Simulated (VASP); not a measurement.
# VN2 (I4/mcm) in VASP: a series of runs

Runs on VN2. Level: PBEsol. Tasks: single point.

Program: VASP 6.6.1. These are calculated values, not measurements. Logs are shortened: lines on timing, memory, paths and dates and some standing lists are left out, and cuts for length are marked.

## Step 1: The cell of the first run

The structure is tetragonal, space group I4/mcm (No. 140). The conventional cell has a = 4.301 Å, b = 4.301 Å, c = 4.983 Å, α = 90.00°, β = 90.00°, γ = 90.00°. Within 2.8 Å of V (site symmetry 422) lie 8 N at 2.13 Å and 2 V at 2.49 Å. N (site symmetry m2m) has 1 N at 1.40 Å within 1.9 Å.

## Step 2: Single point, PBEsol

The input, INCAR:

```
PREC = Accurate
ENCUT = 520
EDIFF = 1E-7
ISMEAR = 0
SIGMA = 0.1
LREAL = F
LASPH = T
NELM = 60
ALGO = Normal
ISIF = 2
LWAVE = F
LCHARG = F
GGA = PS
NBANDS = 32
```

The input, KPOINTS:

```
Automatic mesh
0
Gamma
  12 12 12
```

The input, POSCAR:

```
VN2
1.0
   -2.1507500000      2.1507500000      2.4913500000
    2.1507500000     -2.1507500000      2.4913500000
    2.1507500000      2.1507500000     -2.4913500000
V N
2 4
Direct
    0.2500000000      0.2500000000      0.0000000000
    0.7500000000      0.7500000000      0.0000000000
    0.1151000000      0.6151000000      0.7302000000
    0.6151000000      0.8849000000      0.5000000000
    0.8849000000      0.3849000000      0.2698000000
    0.3849000000      0.1151000000      0.5000000000
```

Potentials or basis: VASP PAW PBE potentials, release 64 (V_sv, N).

On the command line:

```sh
> cat potpaw_PBE.64/V_sv/POTCAR potpaw_PBE.64/N/POTCAR > POTCAR
> mpirun -np 1 vasp_std > vasp.out
```

OUTCAR:

```text
PREC = Accurate
   ENCUT = 520
   EDIFF = 1E-7
   ISMEAR = 0
   LREAL = F
   LASPH = T
   NELM = 60
   ISIF = 2
   GGA = PS

 ion  position               nearest neighbor table
   1  0.250  0.250  0.000-   5 2.13   3 2.13   4 2.13   6 2.13   6 2.13   3 2.13   4 2.13   5 2.13
                             2 2.49   2 2.49
   2  0.750  0.750  0.000-   5 2.13   3 2.13   4 2.13   6 2.13   4 2.13   6 2.13   3 2.13   5 2.13
                             1 2.49   1 2.49
   3  0.115  0.615  0.730-   5 1.40   1 2.13   1 2.13   2 2.13   2 2.13
   4  0.615  0.885  0.500-   6 1.40   2 2.13   1 2.13   2 2.13   1 2.13
   5  0.885  0.385  0.270-   3 1.40   2 2.13   1 2.13   2 2.13   1 2.13
   6  0.385  0.115  0.500-   4 1.40   1 2.13   2 2.13   1 2.13   2 2.13

  LATTYP: Found a body centered tetragonal cell.
 ALAT       =     4.3015000000
 C/A-ratio  =     1.1583633616

  Lattice vectors:

 A1 = (  -2.1507500000,   2.1507500000,   2.4913500000)
 A2 = (   2.1507500000,  -2.1507500000,   2.4913500000)
 A3 = (   2.1507500000,   2.1507500000,  -2.4913500000)

Analysis of symmetry for initial positions (statically):
=====================================================================
 Subroutine PRICEL returns:
 Original cell was already a primitive cell.

 Routine SETGRP: Setting up the symmetry group for a
 body centered tetragonal supercell.

 Subroutine GETGRP returns: Found 16 space group operations
 (whereof  8 operations were pure point group operations)
 out of a pool of 16 trial point group operations.

The static configuration has the point symmetry C_4h.
 The point group associated with its full space group is D_4h.

Analysis of symmetry for dynamics (positions and initial velocities):
=====================================================================
 Subroutine PRICEL returns:
 Original cell was already a primitive cell.

 Routine SETGRP: Setting up the symmetry group for a
 body centered tetragonal supercell.

 Subroutine GETGRP returns: Found 16 space group operations
 (whereof  8 operations were pure point group operations)
 out of a pool of 16 trial point group operations.

The dynamic configuration has the point symmetry C_4h.
 The point group associated with its full space group is D_4h.

 Subroutine INISYM returns: Found 16 space group operations
 (whereof  8 operations are pure point group operations),
 and found     1 'primitive' translations

----------------------------------------------------------------------------------------

[... 99 lines left out ...]
   NELM   =     60;   NELMIN=  2; NELMDL= -5     # of ELM steps
   EDIFF  = 0.1E-06   stopping-criterion for ELM
   LREAL  =      F    real-space projection
   EDIFFG = 0.1E-05   stopping-criterion for IOM
   NSW    =      0    number of steps for IOM
   IBRION =     -1    ionic relax: 0-MD 1-quasi-New 2-CG
   NFREE  =      0    steps in history (QN), initial steepest desc. (CG)
   ISIF   =      2    stress and relaxation
   ISYM   =      2    0-nonsym 1-usesym 2-fastsym
   POTIM  = 0.5000    time-step for ionic-motion
   TEBEG  =    0.0;   TEEND  =   0.0 temperature during run
   PSTRESS=    0.0 pullay stress
   NELECT =      46.0000    total number of electrons
   NUPDOWN=      -1.0000    fix difference up-down
   EMIN   =  10.00;   EMAX   =-10.00  energy-range for DOS
   EFERMI =   0.00;   METHOD = LEGACY
   ISMEAR =     0;   SIGMA  =   0.10  broadening in eV -4-tet -1-fermi 0-gaus
   EFERMI_NEDOS =   21; number of points for ismear=-14 and -15
   IALGO  =     38    algorithm
   IMIX   =      4    mixing-type and parameters
     AMIX     =   0.40;   BMIX     =  1.00
     AMIX_MAG =   1.60;   BMIX_MAG =  1.00
  volume/ion in A,a.u.               =       7.68        51.85
  Fermi-wavevector in a.u.,A,eV,Ry     =   1.635947  3.091492 36.413581  2.676323
  Thomas-Fermi vector in A             =   2.727335
   LORBIT       =      0    0 simple, 1 ext, 2 COOP (PROOUT), +10 PAW based schemes
   GGA     = PS    functional components
   LHFCALC =     F    Hartree Fock is set to
   AEXX    =    0.0000 exact exchange contribution
   IVDW    =     0    specifies the selected vdW correction
   LEPSILON=     F    determine dielectric tensor
   LRPA    =     F    only Hartree local field effects (RPA)
 non-spin polarized calculation
 Gauss-broadening in eV      SIGMA  =   0.10
  energy-cutoff  :      520.00
  volume of cell :       46.10
 maximum number of plane-waves:      1268
 NGX is ok and might be reduce to    30
   NGX = 15   NGY = 15   NGZ = 15

 number of electron      46.0000009 magnetization

 Free energy of the ion-electron system (eV)
  ---------------------------------------------------
  ext. energy  EPLUGINS =         0.00000000
  ---------------------------------------------------
  free energy    TOTEN  =       -56.93763379 eV

  energy without entropy =      -56.92431559  energy(sigma->0) =      -56.93097469

 E-fermi :  11.3533     XC(G=0): -13.8844

 val. band max:       11.3457027138   @ k =   0.5000   0.5000   0.4167
 cond. band min:      11.3537013246   @ k =   0.5000   0.5000   0.0000
 fundamental gap:      0.0079986108
 Fermi energy:        11.3532624384

 k-point     1 :       0.0000    0.0000    0.0000
  band No.  band energies     occupation
      1     -54.0079      2.00000
      2     -53.8427      2.00000
      3     -28.2164      2.00000
      4     -27.9716      2.00000
      5     -27.9716      2.00000
      6     -27.9610      2.00000
[... 829 lines left out ...]
     31      14.3563      0.00000
     32      15.0403      0.00000

 [... further k-points ...]
[... 5 lines left out ...]
  --------------------------------------------------------------------------------------
  -------------------------------------------------------------------------------------
  Total       -3.0543792     -3.0543792     -3.2710276      0.0000000      0.0000000      0.0000000
  in kB     -106.1595190   -106.1595190   -113.6894566      0.0000000      0.0000000      0.0000000
  external PRESSURE =    -108.6694982 kB  Pullay stress =       0.0000000 kB

 VOLUME and BASIS-vectors are now :
 -----------------------------------------------------------------------------
  energy-cutoff  :      520.00
  volume of cell :       46.10
      direct lattice vectors                 reciprocal lattice vectors
    -2.150750000  2.150750000  2.491350000     0.000000000  0.232477043  0.200694403
     2.150750000 -2.150750000  2.491350000     0.232477043  0.000000000  0.200694403
     2.150750000  2.150750000 -2.491350000     0.232477043  0.232477043  0.000000000

 POSITION                                       TOTAL-FORCE (eV/Angst)
 -----------------------------------------------------------------------------------
      0.00000      0.00000      1.24568        -0.000000      0.000000      0.000000
      0.00000      0.00000      3.73703        -0.000000      0.000000      0.000000
      2.64585      0.49510      0.00000        -0.268057     -0.268057      0.000000
      1.65565      0.49510      2.49135         0.268057     -0.268057      0.000000
     -0.49510      1.65565      2.49135         0.268057      0.268057     -0.000000
      0.49510      1.65565      0.00000        -0.268057      0.268057      0.000000
 -----------------------------------------------------------------------------------
    total drift:                                0.000000      0.000000     -0.000000

  FREE ENERGIE OF THE ION-ELECTRON SYSTEM (eV)
  ---------------------------------------------------
  free  energy   TOTEN  =       -56.9376337938 eV

  energy  without entropy=      -56.9243155944  energy(sigma->0) =      -56.93097469
```

Wall time 2.4 min (1 thread of AMD EPYC 9R45 (Zen 5), shared host); peak memory 0.28 GiB.

Results:

| Item | Value |
| --- | --- |
| Free energy | -56.9376 eV |
| Pressure | -10.9 GPa |
| Largest force | 0.379 eV/Å |
| Band gap on the k mesh | zero (band 23 reaches 11.56 eV, above the bottom of band 24 at 11.20 eV) |

Forces in eV/Å, atoms in the order of the input:
```
V    0.000  0.000  0.000
V    0.000  0.000  0.000
N   -0.268 -0.268  0.000
N    0.268 -0.268  0.000
N    0.268  0.268  0.000
N   -0.268  0.268  0.000
```

Caveat: the PAW data sets were made with another functional, which shifts forces and pressure a little; the run has no spin polarisation.

## Step 3: Single point, PBEsol

The input, INCAR:

```
SYSTEM = VN2
  PREC = Accurate
  ENCUT = 520
  EDIFF = 1E-7
  ISMEAR = 0
  SIGMA = 0.2
  LREAL = .False.
  LASPH = .True.
  NELM = 60
  ALGO = Normal
  ISIF = 2
  LWAVE = .False.
  LCHARG = .False.
  GGA = PS
  NBANDS = 32
```

The input, KPOINTS:

```
regular mesh
0
Gamma
  12 12 12
  0 0 0
```

POSCAR is that of step 2.

Potentials or basis: VASP PAW PBE potentials, release 64 (V_sv, N).

On the command line:

```sh
> cat potpaw_PBE.64/V_sv/POTCAR potpaw_PBE.64/N/POTCAR > POTCAR
> mpirun -np 1 vasp_std > vasp.out
```

It took 2.6 min on 1 thread of AMD EPYC 9R45 (Zen 5), shared host; peak memory 0.28 GiB.

It converged, with:

| Item | Value |
| --- | --- |
| Free energy | -56.9565 eV |
| Pressure | -10.7 GPa |
| Largest force | 0.376 eV/Å |
| Band gap on the k mesh | zero (band 23 reaches 11.56 eV, above the bottom of band 24 at 11.20 eV) |

Forces in eV/Å, atoms in the order of the input:
```
V    0.000  0.000  0.000
V    0.000  0.000  0.000
N   -0.266 -0.266  0.000
N    0.266 -0.266  0.000
N    0.266  0.266  0.000
N   -0.266  0.266  0.000
```

Stress tensor (GPa, compression positive):
```
-10.65   0.00   0.00
  0.00 -10.65   0.00
  0.00   0.00 -10.91
```

Levels at points of the mesh, in eV from the Fermi level:
```tsv
k point	band 19	band 20	band 21	band 22	band 23	band 24	band 25	band 26	band 27	band 28
(0.00, 0.00, 0.00)	-3.34	-2.91	-2.63	-2.63	-2.63	0.78	0.92	0.92	1.37	1.97
(0.50, 0.00, 0.00)	-3.39	-3.39	-3.18	-3.18	0.19	0.19	0.76	0.76	1.08	1.08
(0.50, 0.50, 0.00)	-4.92	-4.60	-2.77	-2.57	-1.37	0.03	0.80	1.13	1.89	2.21
(0.50, 0.50, 0.50)	-4.68	-2.13	-2.13	-0.24	-0.13	-0.09	-0.06	0.06	1.96	1.96
```

Caveat: the PAW data sets were made with another functional, which shifts forces and pressure a little; the run has no spin polarisation.

## Step 4: Single point, PBEsol

The input, INCAR:

```
SYSTEM = VN2
PREC = Accurate
ENCUT = 520
EDIFF = 1E-7
ISMEAR = 0
SIGMA = 0.3
LREAL = .False.
LASPH = .True.
NELM = 60
ALGO = Normal
ISIF = 2
LWAVE = .False.
LCHARG = .False.
GGA = PS
NBANDS = 32
```

KPOINTS is that of step 3.

POSCAR is that of step 3.

Potentials or basis: VASP PAW PBE potentials, release 64 (V_sv, N).

On the command line:

```sh
> cat potpaw_PBE.64/V_sv/POTCAR potpaw_PBE.64/N/POTCAR > POTCAR
> mpirun -np 1 vasp_std > vasp.out
```

OUTCAR:

```text
SYSTEM = VN2
   PREC = Accurate
   ENCUT = 520
   EDIFF = 1E-7
   ISMEAR = 0
   LREAL = .False.
   LASPH = .True.
   NELM = 60
   ISIF = 2
   GGA = PS

 ion  position               nearest neighbor table
   1  0.250  0.250  0.000-   5 2.13   3 2.13   4 2.13   6 2.13   6 2.13   3 2.13   4 2.13   5 2.13
                             2 2.49   2 2.49
   2  0.750  0.750  0.000-   5 2.13   3 2.13   4 2.13   6 2.13   4 2.13   6 2.13   3 2.13   5 2.13
                             1 2.49   1 2.49
   3  0.115  0.615  0.730-   5 1.40   1 2.13   1 2.13   2 2.13   2 2.13
   4  0.615  0.885  0.500-   6 1.40   2 2.13   1 2.13   2 2.13   1 2.13
   5  0.885  0.385  0.270-   3 1.40   2 2.13   1 2.13   2 2.13   1 2.13
   6  0.385  0.115  0.500-   4 1.40   1 2.13   2 2.13   1 2.13   2 2.13

  LATTYP: Found a body centered tetragonal cell.
 ALAT       =     4.3015000000
 C/A-ratio  =     1.1583633616

  Lattice vectors:

 A1 = (  -2.1507500000,   2.1507500000,   2.4913500000)
 A2 = (   2.1507500000,  -2.1507500000,   2.4913500000)
 A3 = (   2.1507500000,   2.1507500000,  -2.4913500000)

Analysis of symmetry for initial positions (statically):
=====================================================================
 Subroutine PRICEL returns:
[... 181 lines left out ...]

 E-fermi :  11.3042     XC(G=0): -13.8841

 val. band max:       11.3033555154   @ k =  -0.4167   0.4167   0.0000
 cond. band min:      11.3045650495   @ k =  -0.4167   0.4167   0.3333
 fundamental gap:      0.0012095341
 Fermi energy:        11.3042008169

 k-point     1 :       0.0000    0.0000    0.0000
  band No.  band energies     occupation
      1     -54.0016      2.00000
      2     -53.8362      2.00000
      3     -28.2257      2.00000
      4     -27.9584      2.00000
      5     -27.9584      2.00000
      6     -27.9478      2.00000
[... 829 lines left out ...]
     31      14.3603      0.00000
     32      15.0412      0.00000

 [... further k-points ...]
[... 5 lines left out ...]
  --------------------------------------------------------------------------------------
  -------------------------------------------------------------------------------------
  Total       -3.0881068     -3.0881068     -2.9197219      0.0000000      0.0000000      0.0000000
  in kB     -107.3317708   -107.3317708   -101.4793026      0.0000000      0.0000000      0.0000000
  external PRESSURE =    -105.3809480 kB  Pullay stress =       0.0000000 kB

 VOLUME and BASIS-vectors are now :
 -----------------------------------------------------------------------------
  energy-cutoff  :      520.00
  volume of cell :       46.10
      direct lattice vectors                 reciprocal lattice vectors
    -2.150750000  2.150750000  2.491350000     0.000000000  0.232477043  0.200694403
     2.150750000 -2.150750000  2.491350000     0.232477043  0.000000000  0.200694403
     2.150750000  2.150750000 -2.491350000     0.232477043  0.232477043  0.000000000

 POSITION                                       TOTAL-FORCE (eV/Angst)
 -----------------------------------------------------------------------------------
      0.00000      0.00000      1.24568         0.000000      0.000000     -0.000000
      0.00000      0.00000      3.73703         0.000000      0.000000     -0.000000
      2.64585      0.49510      0.00000        -0.263914     -0.263914     -0.000000
      1.65565      0.49510      2.49135         0.263914     -0.263914     -0.000000
     -0.49510      1.65565      2.49135         0.263914      0.263914      0.000000
      0.49510      1.65565      0.00000        -0.263914      0.263914     -0.000000
 -----------------------------------------------------------------------------------
    total drift:                                0.000000      0.000000     -0.000000

  FREE ENERGIE OF THE ION-ELECTRON SYSTEM (eV)
  ---------------------------------------------------
  free  energy   TOTEN  =       -56.9866149891 eV

  energy  without entropy=      -56.8792365862  energy(sigma->0) =      -56.93292579
```

OSZICAR:

```text
N       E                     dE             d eps       ncg     rms          rms(c)
DAV:   1     0.570895403296E+03    0.57090E+03   -0.26342E+04 10464   0.163E+03
DAV:   2    -0.256878068845E+02   -0.59658E+03   -0.55502E+03 11544   0.513E+02
DAV:   3    -0.679634452591E+02   -0.42276E+02   -0.41139E+02 11616   0.143E+02
DAV:   4    -0.689316473035E+02   -0.96820E+00   -0.95970E+00 13552   0.202E+01
DAV:   5    -0.689472233917E+02   -0.15576E-01   -0.15557E-01 11784   0.236E+00    0.427E+01
DAV:   6    -0.640560562782E+02    0.48912E+01   -0.80855E+01 12776   0.763E+01    0.262E+01
DAV:   7    -0.580426590800E+02    0.60134E+01   -0.35463E+01 11704   0.638E+01    0.177E+01
DAV:   8    -0.569863980020E+02    0.10563E+01   -0.38105E+00 10824   0.181E+01    0.302E+00
DAV:   9    -0.569936506917E+02   -0.72527E-02   -0.22008E-01 13072   0.328E+00    0.100E+00
DAV:  10    -0.569869838306E+02    0.66669E-02   -0.21149E-02 10696   0.147E+00    0.338E-01
DAV:  11    -0.569868207100E+02    0.16312E-03   -0.12926E-03 12592   0.267E-01    0.207E-01
DAV:  12    -0.569866843056E+02    0.13640E-03   -0.10082E-03 11384   0.336E-01    0.932E-02
DAV:  13    -0.569866162855E+02    0.68020E-04   -0.13401E-04 10768   0.136E-01    0.913E-03
DAV:  14    -0.569866154763E+02    0.80920E-06   -0.14421E-05 11416   0.273E-02    0.665E-03
DAV:  15    -0.569866149978E+02    0.47841E-06   -0.16513E-06 10896   0.919E-03    0.325E-03
DAV:  16    -0.569866149891E+02    0.87603E-08   -0.14586E-07  6344   0.331E-03
   1 F= -.56986615E+02 E0= -.56932926E+02  d E =-.107378E+00
```

stdout:

```text
POSCAR found type information on POSCAR V N
 POSCAR found :  2 types and       6 ions
 scaLAPACK will be used
 -----------------------------------------------------------------------------
|                                                                             |
|                                                                             |
|     You enforced a specific xc type in the INCAR file but a different       |
|     I HOPE YOU KNOW WHAT YOU ARE DOING!                                     |
|                                                                             |
 -----------------------------------------------------------------------------

 LDA part: xc-table for (Slater+PW92), standard interpolation
 POSCAR, INCAR and KPOINTS ok, starting setup
 FFT: planning ... GRIDC
 FFT: planning ... GRID_SOFT
 FFT: planning ... GRID
 WAVECAR not read
 entering main loop
```

It took 2.7 min on 1 thread of AMD EPYC 9R45 (Zen 5), shared host; peak memory 0.27 GiB.

What came out:

```
Free energy            : -56.9866 eV
Pressure               : -10.5 GPa
Largest force          : 0.373 eV/Å
Band gap on the k mesh : zero (band 23 reaches 11.57 eV, above the bottom of band 24 at 11.20 eV)
```

Forces in eV/Å, atoms in the order of the input:
```
V    0.000  0.000  0.000
V    0.000  0.000  0.000
N   -0.264 -0.264  0.000
N    0.264 -0.264  0.000
N    0.264  0.264  0.000
N   -0.264  0.264  0.000
```

Caveat: the PAW data sets were made with another functional, which shifts forces and pressure a little; the run has no spin polarisation.

## Step 5: Summary

```csv
smearing,gap on the mesh (eV),pressure (GPa),largest force (eV/Å)
gaussian 0.1 eV,none,-10.9,0.38
gaussian 0.2 eV,none,-10.7,0.38
gaussian 0.3 eV,none,-10.5,0.37
```

Alike in all rows: task single point; level PBEsol; potentials or basis VASP PAW PBE potentials, release 64 (V_sv, N); no spin polarisation; cell as given; k mesh 12 × 12 × 12; cutoff (eV) 520.

Every run on the cell as given and a fine mesh finds a metal.

Caveats: the PAW data sets were made with another functional, which shifts forces and pressure a little; the run has no spin polarisation.

Absolute energies hang on the potentials; compare differences alone.
